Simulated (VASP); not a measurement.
Input of a VASP 6.6.1 run:

POSCAR

```
CsI
1.0
    4.4412527510      0.0000000000      0.0000000000
    0.0000000000      4.4412527510      0.0000000000
    0.0000000000      0.0000000000      4.4412527510
Cs I
1 1
Direct
    0.0000000000      0.0000000000      0.0000000000
    0.5000000000      0.5000000000      0.5000000000
```

File INCAR.step1:

```
SYSTEM = CsI
PREC     = Accurate       ! precision mode
ENCUT    = 550            ! plane-wave cutoff, eV
ISMEAR   = 0              ! smearing method
SIGMA    = 0.02           ! smearing width, eV
LREAL    = .False.        ! projectors in reciprocal space
LASPH    = .True.         ! aspherical terms in the spheres
NELM     = 120            ! most SCF steps
NBANDS   = 15             ! bands
GGA      = PE             ! functional
ALGO     = Normal         ! electronic algorithm
EDIFF    = 1E-5           ! SCF threshold, eV
LWAVE    = .True.         ! write WAVECAR
LCHARG   = .False.        ! write CHGCAR
GGA_COMPAT= .False.
```

INCAR.step2

```
SYSTEM = CsI
PREC     = Accurate       ! precision mode
ENCUT    = 550            ! plane-wave cutoff, eV
EDIFF    = 1E-6           ! SCF threshold, eV
ISMEAR   = 0              ! smearing method
SIGMA    = 0.02           ! smearing width, eV
LREAL    = .False.        ! projectors in reciprocal space
LASPH    = .True.         ! aspherical terms in the spheres
NELM     = 120            ! most SCF steps
ALGO     = Normal         ! electronic algorithm
ISIF     = 2              ! what is computed and relaxed
LWAVE    = .False.        ! write WAVECAR
LCHARG   = .True.         ! write CHGCAR
METAGGA  = R2SCAN         ! meta-GGA
LMIXTAU  = .True.       
LELF     = .True.         ! ELF
LVHAR    = .True.       
NBANDS   = 15             ! bands
ISTART   = 1            
GGA_COMPAT= .False.
```

The input KPOINTS:

```
Automatic mesh
0
Gamma
  6 6 6
  0 0 0
```

Potentials or basis: VASP PAW PBE potentials, release 64 (Cs_sv, I).

Command:

```sh
$ cat potpaw_PBE.64/Cs_sv/POTCAR potpaw_PBE.64/I/POTCAR > POTCAR
$ cp INCAR.step1 INCAR
$ mpirun -np 1 vasp_std > vasp.out
$ cp INCAR.step2 INCAR
$ mpirun -np 1 vasp_std > vasp.out
```

Problem. Predict the pressure.

Solution. 1.9 GPa.

Problem. Predict the band gap on the k mesh.

Solution. 4.47 eV (least direct gap 4.54 eV).

Caveat: the cell differs from its parent crystal (strained); the PAW data sets were made with another functional, which shifts forces and pressure a little; spin-orbit coupling is left out, which moves the levels of the heavy elements. A k mesh can miss the band edges.

Time and hardware: the r2SCAN single point behind this (2 atoms in its input) took 2.4 min of wall time on one MPI rank of AMD EPYC 9R14 (Zen 4). The host was shared with other jobs.
